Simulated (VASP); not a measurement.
# Si in VASP: single point with PBE+D3(BJ)

Aim: the single point of Si with PBE+D3(BJ).

Program: VASP 6.6.1. These are calculated values, not measurements. Logs are shortened: lines on timing, memory, paths and dates and some standing lists are left out, and cuts for length are marked.

**1. The cell of the first run**

The cell holds a slab with vacuum, 1 atom: a = 6.309 Å, b = 6.309 Å, c = 23.295 Å, α = 90.00°, β = 90.00°, γ = 120.00°.

**2. Single point, PBE+D3(BJ), collinear spin**

Input file INCAR:

```
ALGO = Normal
DIPOL = 0.5 0.5 0.614
EDIFF = 1E-6
ENCUT = 400
GGA = PE
GGA_COMPAT = F
IDIPOL = 3
ISIF = 2
ISMEAR = 0
ISPIN = 2
IVDW = 12
LASPH = T
LCHARG = F
LDIPOL = T
LORBIT = 11
LREAL = F
LWAVE = F
MAGMOM = 2
NBANDS = 12
NELM = 200
NELMDL = -8
PREC = Accurate
SIGMA = 0.05
```

Input file KPOINTS:

```
k-points
0
Gamma
  6 6 1
```

Input file POSCAR:

```
Si
1.0
    6.3091186387      0.0000000000      0.0000000000
   -3.1545593194      5.4638570166      0.0000000000
    0.0000000000      0.0000000000     23.2953301985
Si
1
Direct
    0.3333333333      0.1666666667      0.6137653379
```

Potentials or basis: VASP PAW PBE potentials, release 64 (Si).

Started as:

```bash
$ cat potpaw_PBE.64/Si/POTCAR > POTCAR
$ mpirun -np 1 vasp_std > vasp.out
```

OUTCAR:

```text
EDIFF = 1E-6
   ENCUT = 400
   GGA = PE
   ISIF = 2
   ISMEAR = 0
   ISPIN = 2
   IVDW = 12
   LASPH = T
   LORBIT = 11
   LREAL = F
   NELM = 200
   NELMDL = -8
   PREC = Accurate
 IVDW          = 12

 ion  position               nearest neighbor table
   1  0.333  0.167  0.614-

  LATTYP: Found a hexagonal cell.
 ALAT       =     6.3091186387
 C/A-ratio  =     3.6923271748

  Lattice vectors:

 A1 = (   6.3091186387,   0.0000000000,   0.0000000000)
 A2 = (  -3.1545593194,   5.4638570166,   0.0000000000)
 A3 = (   0.0000000000,   0.0000000000,  23.2953301985)

Analysis of symmetry for initial positions (statically):
=====================================================================
 Subroutine PRICEL returns:
 Original cell was already a primitive cell.

 Routine SETGRP: Setting up the symmetry group for a
 hexagonal supercell.

 Subroutine GETGRP returns: Found 24 space group operations
 (whereof  2 operations were pure point group operations)
 out of a pool of 24 trial point group operations.

The static configuration has the point symmetry C_1h.
 The point group associated with its full space group is D_6h.

Analysis of symmetry for dynamics (positions and initial velocities):
=====================================================================
 Subroutine PRICEL returns:
 Original cell was already a primitive cell.

 Routine SETGRP: Setting up the symmetry group for a
 hexagonal supercell.

 Subroutine GETGRP returns: Found 24 space group operations
 (whereof  2 operations were pure point group operations)
 out of a pool of 24 trial point group operations.

The dynamic configuration has the point symmetry C_1h.
 The point group associated with its full space group is D_6h.

Analysis of structural, dynamic, and magnetic symmetry:
=====================================================================
 Subroutine PRICEL returns:
 Original cell was already a primitive cell.

 Routine SETGRP: Setting up the symmetry group for a
 hexagonal supercell.

 Subroutine GETGRP returns: Found 24 space group operations
 (whereof  2 operations were pure point group operations)
 out of a pool of 24 trial point group operations.

The overall configuration has the point symmetry C_1h.
 The point group associated with its full space group is D_6h.

 Subroutine INISYM returns: Found 24 space group operations
 (whereof  2 operations are pure point group operations),
 and found     1 'primitive' translations

----------------------------------------------------------------------------------------

                                     Primitive cell

  volume of cell :     803.0395

[... 116 lines left out ...]

  energy without entropy =       -0.88427824  energy(sigma->0) =       -0.89203534

 E-fermi :  -4.4040     XC(G=0):  -0.8383

 val. band max:       -4.4061285668   @ k =   0.3333   0.1667   0.0000
 cond. band min:      -4.3803875085   @ k =   0.1667   0.0000   0.0000
 fundamental gap:      0.0257410583
 Fermi energy:        -4.4040449066

 spin component 1

 k-point     1 :       0.0000    0.0000    0.0000
  band No.  band energies     occupation
      1     -11.2217      1.00000
      2      -4.4943      0.99465
      3      -4.3003      0.00167
      4      -4.3003      0.00167
      5      -0.8385      0.00000
      6       0.0426      0.00000
      7       0.3005      0.00000
      8       0.7153      0.00000
      9       1.0479      0.00000
     10       1.7597      0.00000
     11       1.9444      0.00000
     12       1.9444      0.00000
[... 76 lines left out ...]
 k-point     7 :       0.3333    0.3333    0.0000
  band No.  band energies     occupation
      1     -11.1996      1.00000
      2      -4.5044      0.99774
      3      -4.5044      0.99774
      4      -4.4305      0.77256
      5       0.9276      0.00000
      6       0.9276      0.00000
      7       0.9806      0.00000
      8       1.0009      0.00000
      9       1.0009      0.00000
     10       1.6785      0.00000
     11       1.9876      0.00000
     12       1.9876      0.00000
 Fermi energy:        -4.4040449066

 spin component 2

 k-point     1 :       0.0000    0.0000    0.0000
  band No.  band energies     occupation
      1      -9.5750      1.00000
      2      -2.7706      0.00000
      3      -2.7706      0.00000
      4      -2.6674      0.00000
      5      -0.1588      0.00000
      6       0.4415      0.00000
      7       0.5439      0.00000
      8       1.1399      0.00000
      9       1.3871      0.00000
     10       2.2418      0.00000
     11       2.7492      0.00000
     12       2.8601      0.00000
[... 76 lines left out ...]
 k-point     7 :       0.3333    0.3333    0.0000
  band No.  band energies     occupation
      1      -9.5459      1.00000
      2      -3.0547      0.00000
      3      -3.0547      0.00000
      4      -2.5550      0.00000
      5       1.6503      0.00000
      6       1.6503      0.00000
      7       1.7761      0.00000
      8       1.7761      0.00000
      9       1.7923      0.00000
     10       2.1256      0.00000
     11       2.1256      0.00000
     12       2.2189      0.00000

------------------------ aborting loop because EDIFF is reached ----------------------------------------

 vacuum level on the upper side and lower side of the slab       (xc-potential included)        -0.093        -0.092

 Edisp (eV)   -0.01228

 E8    (eV) :    -0.0035

  FORCE on cell =-STRESS in cart. coord.  units (eV):
  Direction    XX          YY          ZZ          XY          YZ          ZX
  --------------------------------------------------------------------------------------
  -------------------------------------------------------------------------------------
  Total      -0.28437    -0.28437    -0.00035     0.00000     0.00000    -0.00000
  in kB      -0.56736    -0.56736    -0.00069     0.00000     0.00000    -0.00000
  external pressure =       -0.38 kB  Pullay stress =        0.00 kB

 VOLUME and BASIS-vectors are now :
 -----------------------------------------------------------------------------
  energy-cutoff  :      400.00
  volume of cell :      803.04
      direct lattice vectors                 reciprocal lattice vectors
     6.309118639  0.000000000  0.000000000     0.158500744  0.091510447  0.000000000
    -3.154559319  5.463857017  0.000000000     0.000000000  0.183020895  0.000000000
     0.000000000  0.000000000 23.295330199     0.000000000  0.000000000  0.042927058

 POSITION                                       TOTAL-FORCE (eV/Angst)
 -----------------------------------------------------------------------------------
      1.57728      0.91064     14.29787         0.000000      0.000000      0.000000
 -----------------------------------------------------------------------------------
    total drift:                                0.000000      0.000000     -0.000004

  FREE ENERGIE OF THE ION-ELECTRON SYSTEM (eV)
  ---------------------------------------------------
  free  energy   TOTEN  =        -0.9120691530 eV

  energy  without entropy=       -0.8965549455  energy(sigma->0) =       -0.90431205

 vacuum level on the upper side and lower side of the slab         0.210         0.209

 total charge

# of ion       s       p       d       tot
------------------------------------------
    1        0.949   0.562   0.000   1.511

 magnetization (x)

# of ion       s       p       d       tot
------------------------------------------
    1        0.003   0.562   0.000   0.565
```

OSZICAR:

```text
N       E                     dE             d eps       ncg     rms          rms(c)
DAV:   1     0.119149571921E+02    0.11915E+02   -0.61896E+02   336   0.118E+02
DAV:   2     0.645330804858E+00   -0.11270E+02   -0.10485E+02   500   0.237E+01
[... 19 lines left out ...]
DAV:  22    -0.899769834382E+00   -0.58297E-04   -0.33959E-06   388   0.375E-03    0.145E-03
DAV:  23    -0.899782347283E+00   -0.12513E-04   -0.31401E-07   408   0.152E-03    0.788E-04
DAV:  24    -0.899787058800E+00   -0.47115E-05   -0.26228E-07   372   0.164E-03    0.299E-04
DAV:  25    -0.899789307535E+00   -0.22487E-05   -0.52207E-08   372   0.683E-04    0.118E-04
DAV:  26    -0.899791451392E+00   -0.21439E-05   -0.34874E-08   364   0.505E-04    0.201E-04
DAV:  27    -0.899792446649E+00   -0.99526E-06   -0.19266E-08   384   0.276E-04
   1 F= -.91206915E+00 E0= -.90431205E+00  d E =-.155142E-01  mag=     2.0000
```

stdout:

```text
POSCAR found type information on POSCAR Si
 POSCAR found :  1 types and       1 ions
 scaLAPACK will be used
 LDA part: xc-table for (Slater+PW92), standard interpolation
 POSCAR, INCAR and KPOINTS ok, starting setup
 FFT: planning ... GRIDC
 FFT: planning ... GRID_SOFT
 FFT: planning ... GRID
 WAVECAR not read
 entering main loop
```

Wall time 4.8 min (1 thread of Intel Xeon 8481C, shared host); peak memory 0.8 GiB.

Results:

```yaml
Free_energy: -0.9121 eV
Band_gap_on_the_k_mesh: zero (filled and empty bands overlap)
Net_moment: 2.00 μB per cell
Site_moments: Si +0.56 μB
Valence_electrons_inside_the_program's_atomic_spheres: Si 1.51
Dispersion_energy_per_atom: -0.012 eV
```

The gap in the log of VASP goes by the Fermi energy; the results here count the filled bands.